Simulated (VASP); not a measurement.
# Pt (Fm-3m) in VASP: notebook

Pt is run at these levels: PBEsol; tasks: single point, relaxation of volume and atoms at fixed shape.

Program: VASP 6.6.1. These are calculated values, not measurements. Logs are shortened: lines on timing, memory, paths and dates and some standing lists are left out, and cuts for length are marked.

### Step 1. The cell of the first run

Symmetry: Fm-3m, No. 225, cubic system. Conventional cell: a = 3.918 Å, b = 3.918 Å, c = 3.918 Å, α = 90.00°, β = 90.00°, γ = 90.00°. Pt (site symmetry m-3m) has 12 Pt at 2.77 Å within 3.7 Å.

### Step 2. Single point, PBEsol

Input file INCAR:

```
ALGO = Normal ; EDIFF = 1E-6
ENCUT = 500 ; GGA = PS
GGA_COMPAT = False ; ISIF = 2
ISMEAR = -1 ; LASPH = True
LCHARG = True ; LELF = True
LREAL = False ; LVHAR = True
LWAVE = False ; NBANDS = 11
NELM = 120 ; PREC = Accurate
SIGMA = 0.1
```

Input file KPOINTS:

```
k-points
0
Gamma
  9 9 9
```

Input file POSCAR:

```
Pt
1.0
    2.7705938366      0.0000000000      0.0000000000
    1.3852969183      2.3994046460      0.0000000000
    1.3852969183      0.7998015487      2.2621803947
Pt
1
Direct
    0.0000000000      0.0000000000      0.0000000000
```

Potentials or basis: VASP PAW PBE potentials, release 64 (Pt).

Run with:

```sh
$ cat potpaw_PBE.64/Pt/POTCAR > POTCAR
$ mpirun -np 1 vasp_std > vasp.out
```

OUTCAR:

```text
EDIFF = 1E-6
   ENCUT = 500
   GGA = PS
   ISIF = 2
   ISMEAR = -1
   LASPH = True
   LREAL = False
   NELM = 120
   PREC = Accurate

 ion  position               nearest neighbor table
   1  0.000  0.000  0.000-

  LATTYP: Found a face centered cubic cell.
 ALAT       =     3.9182113795

  Lattice vectors:

 A1 = (   2.7705938366,   0.0000000000,   0.0000000000)
 A2 = (   1.3852969183,   2.3994046460,   0.0000000000)
 A3 = (   1.3852969183,   0.7998015487,   2.2621803947)

Analysis of symmetry for initial positions (statically):
=====================================================================
 Subroutine PRICEL returns:
 Original cell was already a primitive cell.

 Routine SETGRP: Setting up the symmetry group for a
 face centered cubic supercell.

 Subroutine GETGRP returns: Found 48 space group operations
 (whereof 48 operations were pure point group operations)
 out of a pool of 48 trial point group operations.

The static configuration has the point symmetry O_h .

Analysis of symmetry for dynamics (positions and initial velocities):
=====================================================================
 Subroutine PRICEL returns:
 Original cell was already a primitive cell.

 Routine SETGRP: Setting up the symmetry group for a
 face centered cubic supercell.

 Subroutine GETGRP returns: Found 48 space group operations
 (whereof 48 operations were pure point group operations)
 out of a pool of 48 trial point group operations.

The dynamic configuration has the point symmetry O_h .

 Subroutine INISYM returns: Found 48 space group operations
 (whereof 48 operations are pure point group operations),
 and found     1 'primitive' translations

----------------------------------------------------------------------------------------

                                     Primitive cell

  volume of cell :      15.0385

  direct lattice vectors                    reciprocal lattice vectors
     2.770593837  0.000000000  0.000000000     0.360933453 -0.208385026 -0.147350465
     1.385296918  2.399404646  0.000000000     0.000000000  0.416770052 -0.147350465
     1.385296918  0.799801549  2.262180395     0.000000000  0.000000000  0.442051395

  length of vectors
     2.770593837  2.770593837  2.770593837     0.442051395  0.442051395  0.442051395

  position of ions in fractional coordinates (direct lattice)
     0.000000000  0.000000000  0.000000000

  ion indices of the primitive-cell ions
   primitive index   ion index
                 1           1

----------------------------------------------------------------------------------------

 KPOINTS: k-points

Automatic generation of k-mesh.
 Grid dimensions read from file:
 generate k-points for:    9    9    9

 Generating k-lattice:

  Cartesian coordinates                     Fractional coordinates (reciprocal lattice)
     0.040103717 -0.023153892 -0.016372274     0.111111111  0.000000000 -0.000000000
     0.000000000  0.046307784 -0.016372274     0.000000000  0.111111111  0.000000000
     0.000000000  0.000000000  0.049116822     0.000000000  0.000000000  0.111111111

  Length of vectors
     0.049116822  0.049116822  0.049116822

  Shift w.r.t. Gamma in fractional coordinates (k-lattice)
     0.000000000  0.000000000  0.000000000

 Subroutine IBZKPT returns following result:
 ===========================================

 Found     35 irreducible k-points:

 Following reciprocal coordinates:
            Coordinates               Weight
  0.000000  0.000000  0.000000      1.000000
  0.111111 -0.000000  0.000000      8.000000
  0.222222  0.000000  0.000000      8.000000
  0.333333  0.000000  0.000000      8.000000
  0.444444  0.000000  0.000000      8.000000
  0.111111  0.111111 -0.000000      6.000000
[... 16 lines left out ...]
 -0.333333  0.333333 -0.000000     12.000000
  0.444444  0.444444  0.000000      6.000000
 [... further k-points ...]
   k-points           NKPTS =     35   k-points in BZ     NKDIM =     35   number of bands    NBANDS=     11
   number of dos      NEDOS =    301   number of ions     NIONS =      1
   total plane-waves  NPLWV =   8000
   dimension x,y,z NGX =    20 NGY =   20 NGZ =   20
   dimension x,y,z NGXF=    40 NGYF=   40 NGZF=   40
   ions per type =               1
   NGX,Y,Z   is equivalent  to a cutoff of  12.00, 12.00, 12.00 a.u.
   NGXF,Y,Z  is equivalent  to a cutoff of  24.00, 24.00, 24.00 a.u.
 SYSTEM =  unknown system
   PREC   = accura    normal or accurate (medium, high low for compatibility)
   ISTART =      0    job   : 0-new  1-cont  2-samecut
   ICHARG =      2    charge: 1-file 2-atom 10-const
   ISPIN  =      1    spin polarized calculation?
   LNONCOLLINEAR =      F non collinear calculations
   LSORBIT =      F    spin-orbit coupling
   LASPH  =      T    aspherical Exc in radial PAW
   ENCUT  =  500.0 eV  36.75 Ry    6.06 a.u.   5.05  5.05  5.05*2*pi/ulx,y,z
   NELM   =    120;   NELMIN=  2; NELMDL= -5     # of ELM steps
   EDIFF  = 0.1E-05   stopping-criterion for ELM
   LREAL  =      F    real-space projection
   EDIFFG = 0.1E-04   stopping-criterion for IOM
   NSW    =      0    number of steps for IOM
   IBRION =     -1    ionic relax: 0-MD 1-quasi-New 2-CG
   NFREE  =      0    steps in history (QN), initial steepest desc. (CG)
   ISIF   =      2    stress and relaxation
   ISYM   =      2    0-nonsym 1-usesym 2-fastsym
   POTIM  = 0.5000    time-step for ionic-motion
   TEBEG  =    0.0;   TEEND  =   0.0 temperature during run
   PSTRESS=    0.0 pullay stress
   NELECT =      10.0000    total number of electrons
   NUPDOWN=      -1.0000    fix difference up-down
   EMIN   =  10.00;   EMAX   =-10.00  energy-range for DOS
   EFERMI =   0.00;   METHOD = LEGACY
   ISMEAR =    -1;   SIGMA  =   0.10  broadening in eV -4-tet -1-fermi 0-gaus
   EFERMI_NEDOS =   21; number of points for ismear=-14 and -15
   IALGO  =     38    algorithm
   IMIX   =      4    mixing-type and parameters
     AMIX     =   0.40;   BMIX     =  1.00
     AMIX_MAG =   1.60;   BMIX_MAG =  1.00
  volume/ion in A,a.u.               =      15.04       101.48
  Fermi-wavevector in a.u.,A,eV,Ry     =   1.428917  2.700261 27.780422  2.041803
  Thomas-Fermi vector in A             =   2.548927
   LORBIT       =      0    0 simple, 1 ext, 2 COOP (PROOUT), +10 PAW based schemes
   GGA     = PS    functional components
   LHFCALC =     F    Hartree Fock is set to
   AEXX    =    0.0000 exact exchange contribution
   IVDW    =     0    specifies the selected vdW correction
   LEPSILON=     F    determine dielectric tensor
   LRPA    =     F    only Hartree local field effects (RPA)
 non-spin polarized calculation
  energy-cutoff  :      500.00
  volume of cell :       15.04
 maximum number of plane-waves:       389
   NGX = 11   NGY = 11   NGZ = 11

 number of electron      10.0000001 magnetization

 Free energy of the ion-electron system (eV)
  ---------------------------------------------------
  ext. energy  EPLUGINS =         0.00000000
  ---------------------------------------------------
  free energy    TOTEN  =        -7.01703404 eV

  energy without entropy =       -6.96984213  energy(sigma->0) =       -6.99343809

 E-fermi :  11.1900     XC(G=0): -13.6435

 val. band max:       11.1848091765   @ k =   0.4444   0.1111   0.0000
 cond. band min:      11.2400594517   @ k =  -0.4444   0.3333  -0.0000
 fundamental gap:      0.0552502753
 Fermi energy:        11.1899537116

 k-point     1 :       0.0000    0.0000    0.0000
  band No.  band energies     occupation
      1       0.8223      2.00000
      2       7.3339      2.00000
      3       7.3339      2.00000
      4       7.3339      2.00000
      5       9.5250      2.00000
      6       9.5250      2.00000
      7      25.7647      0.00000
      8      30.7405      0.00000
      9      30.7405      0.00000
     10      30.7405      0.00000
     11      36.0471      0.00000

 k-point     2 :       0.1111   -0.0000    0.0000
  band No.  band energies     occupation
      1       1.3108      2.00000
      2       7.1304      2.00000
      3       7.5157      2.00000
      4       7.5157      2.00000
      5       9.4347      2.00000
      6       9.4347      2.00000
      7      26.4963      0.00000
      8      28.6568      0.00000
      9      31.4936      0.00000
     10      31.4936      0.00000
     11      37.6356      0.00000

 k-point     3 :       0.2222    0.0000    0.0000
  band No.  band energies     occupation
      1       2.5488      2.00000
      2       6.9044      2.00000
      3       7.7301      2.00000
      4       7.7301      2.00000
      5       9.5534      2.00000
      6       9.5534      2.00000
      7      25.3367      0.00000
      8      27.5827      0.00000
      9      33.3972      0.00000
     10      33.3972      0.00000
     11      34.7888      0.00000

 k-point     4 :       0.3333    0.0000    0.0000
  band No.  band energies     occupation
      1       3.5682      2.00000
      2       7.5369      2.00000
      3       7.5369      2.00000
      4       7.8079      2.00000
      5      10.3282      1.99964
      6      10.3282      1.99964
      7      21.4481      0.00000
      8      26.5387      0.00000
      9      32.5234      0.00000
     10      32.5234      0.00000
     11      36.2073      0.00000
[... 239 lines left out ...]
 k-point    22 :      -0.4444    0.3333   -0.0000
  band No.  band energies     occupation
      1       4.7397      2.00000
      2       5.4808      2.00000
      3       8.3671      2.00000
      4       9.7909      2.00000
      5      11.2401      0.75458
      6      16.0313      0.00000
      7      17.8582      0.00000
      8      22.5630      0.00000
      9      25.4007      0.00000
     10      31.2247      0.00000
     11      36.9726      0.00000

 k-point    23 :      -0.3333    0.3333   -0.0000
  band No.  band energies     occupation
      1       5.2379      2.00000
      2       6.2178      2.00000
      3       7.4083      2.00000
      4       9.2580      2.00000
      5      10.5133      1.99770
      6      15.4474      0.00000
      7      19.9162      0.00000
      8      20.8525      0.00000
      9      27.8596      0.00000
     10      30.0588      0.00000
     11      37.7382      0.00000

 k-point    24 :       0.4444    0.4444    0.0000
  band No.  band energies     occupation
      1       4.0775      2.00000
      2       4.5462      2.00000
      3      11.1226      1.32437
      4      11.4325      0.16253
      5      11.4325      0.16253
      6      12.0418      0.00040
      7      21.0836      0.00000
      8      22.8956      0.00000
      9      22.8956      0.00000
     10      31.0785      0.00000
     11      34.3422      0.00000

 [... further k-points ...]

------------------------ aborting loop because EDIFF is reached ----------------------------------------

  FORCE on cell =-STRESS in cart. coord.  units (eV):
  Direction    XX          YY          ZZ          XY          YZ          ZX
  --------------------------------------------------------------------------------------
  -------------------------------------------------------------------------------------
  Total       -0.0373338     -0.0373338     -0.0373338      0.0000000     -0.0000000      0.0000000
  in kB       -3.9774864     -3.9774864     -3.9774864      0.0000000     -0.0000000      0.0000000
  external PRESSURE =      -3.9774864 kB  Pullay stress =       0.0000000 kB

 VOLUME and BASIS-vectors are now :
 -----------------------------------------------------------------------------
  energy-cutoff  :      500.00
  volume of cell :       15.04
      direct lattice vectors                 reciprocal lattice vectors
     2.770593837  0.000000000  0.000000000     0.360933453 -0.208385026 -0.147350465
     1.385296918  2.399404646  0.000000000     0.000000000  0.416770052 -0.147350465
     1.385296918  0.799801549  2.262180395     0.000000000  0.000000000  0.442051395

 POSITION                                       TOTAL-FORCE (eV/Angst)
 -----------------------------------------------------------------------------------
      0.00000      0.00000      0.00000         0.000000     -0.000000      0.000000
 -----------------------------------------------------------------------------------
    total drift:                               -0.000000     -0.000000     -0.000000

  FREE ENERGIE OF THE ION-ELECTRON SYSTEM (eV)
  ---------------------------------------------------
  free  energy   TOTEN  =        -7.0170340448 eV

  energy  without entropy=       -6.9698421341  energy(sigma->0) =       -6.99343809
```

Run time: 4.3 s. Hardware: 1 thread of AMD EPYC 7R13 (Zen 3), shared host; peak memory 0.09 GiB.

Results:

* Free energy: -7.0170 eV
* Pressure: -0.4 GPa
* Band gap on the k mesh: zero (band 5 reaches 11.52 eV, above the bottom of band 6 at 9.43 eV)

Caveat: the PAW data sets were made with another functional, which shifts forces and pressure a little; spin-orbit coupling is left out, which moves the levels of the heavy elements.

(Continued in part 2 of 2.)
